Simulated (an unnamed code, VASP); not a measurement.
# Ga3BSb2: VASP beside the unnamed code

Contents of INCAR:

```
PREC = Accurate ; ENCUT = 600
EDIFF = 1E-6 ; ISMEAR = 0
SIGMA = 0.1 ; LREAL = False
LASPH = True ; NELM = 60
ALGO = Normal ; ISIF = 3
LWAVE = False ; LCHARG = False
GGA = PE ; IBRION = 2
NSW = 90 ; EDIFFG = -0.04
```

KPOINTS

```
Automatic mesh
0
Gamma
  6 6 2
```

POSCAR

```
Ga3BSb2
1.0
    3.3902328300      0.0000000000      0.0000000000
    0.0000000000      3.3902328300      0.0000000000
    0.0000000000      0.0000000000     10.2643885900
Ga B Sb
3 1 2
Direct
    0.0000000000      0.0000000000      0.8390681100
    0.0000000000      0.0000000000      0.1609318900
    0.0000000000      0.0000000000      0.5000000000
    0.5000000000      0.5000000000      0.0000000000
    0.5000000000      0.5000000000      0.3248246900
    0.5000000000      0.5000000000      0.6751753100
```

Input for the unnamed code:

```yaml
crystal:
  lattice:
    - [3.39023283, 0.0, 0.0]
    - [0.0, 3.39023283, 0.0]
    - [0.0, 0.0, 10.26438859]
  atoms:
    - { symbol: Ga, position: [0.0, 0.0, 0.83906811] }
    - { symbol: Ga, position: [0.0, 0.0, 0.16093189] }
    - { symbol: Ga, position: [0.0, 0.0, 0.5] }
    - { symbol: B, position: [0.5, 0.5, 0.0] }
    - { symbol: Sb, position: [0.5, 0.5, 0.32482469] }
    - { symbol: Sb, position: [0.5, 0.5, 0.67517531] }
basis:
  ecutwfc: 420
kpoints:
  mp_grid: { grid: [6, 6, 2] }
hamiltonian:
  xc: pbe
scf:
  occupations: { method: gaussian, width: 0.1 }
  lower_state_search: "off"
output:
  forces: true
  stress: true
  eigenvalues: true
relax:
  adjacent_minimum: "off"
  f_tol: 0.04
  max_steps: 70
  cell: { stress_tol: 0.4 }
```

Change from the starting cell: species swapped into the Li3Tl2Cd type (P4/mmm, No. 123).

Alike in both runs: task relaxation of cell and atoms; functional PBE; k mesh 6 × 6 × 2; occupations gaussian, width 0.1 eV; no spin polarisation.

|  | VASP | unnamed code |
| --- | --- | --- |
| version | VASP 6.6.1 | unnamed code |
| potentials or method | VASP PAW PBE potentials, release 64 (Ga_d, B, Sb) | scalar-relativistic, plane waves, PAW |
| plane-wave cutoff (eV) | 600 | 420 |
| valence electrons in the cell | 52 | 72 |

```tsv
	VASP	unnamed code	unnamed code less VASP
gap on the k mesh at the Fermi level, each at its own relaxed structure (eV)	none	none	-
relaxed volume (Å³/atom)	20.67	20.69	+0.025
relaxed length of the cell vector where the two differ most in proportion (Å)	13.552	13.530	-0.0222
```

A gap of «none» marks a metal or a gap that the smearing closes. VASP's potentials hold 52 valence electrons a cell and the unnamed code's 72, so a difference there can come from the potentials and not from the codes.

Neither program's run includes spin-orbit coupling.

How long it took:

|  | VASP | unnamed code |
| --- | --- | --- |
| wall time | not given | 42 s |
| run on | 1 core | 1 thread |
| processor | Intel Xeon Platinum 8259CL (Skylake/Cascade Lake) | AMD EPYC 9R45 (Zen 5) |
| launch command | `mpirun -np 1 vasp_std > vasp.out` | `dft run input.yaml --threads 1 --pin off --max-ram 2560MiB --backend cpu --events-out ev --progress --plain --runs-dir out` |

Each run was timed once on a shared host, so it is rough. The unnamed code's time covers its whole relaxation, of 14 steps. The unnamed code was a development build.
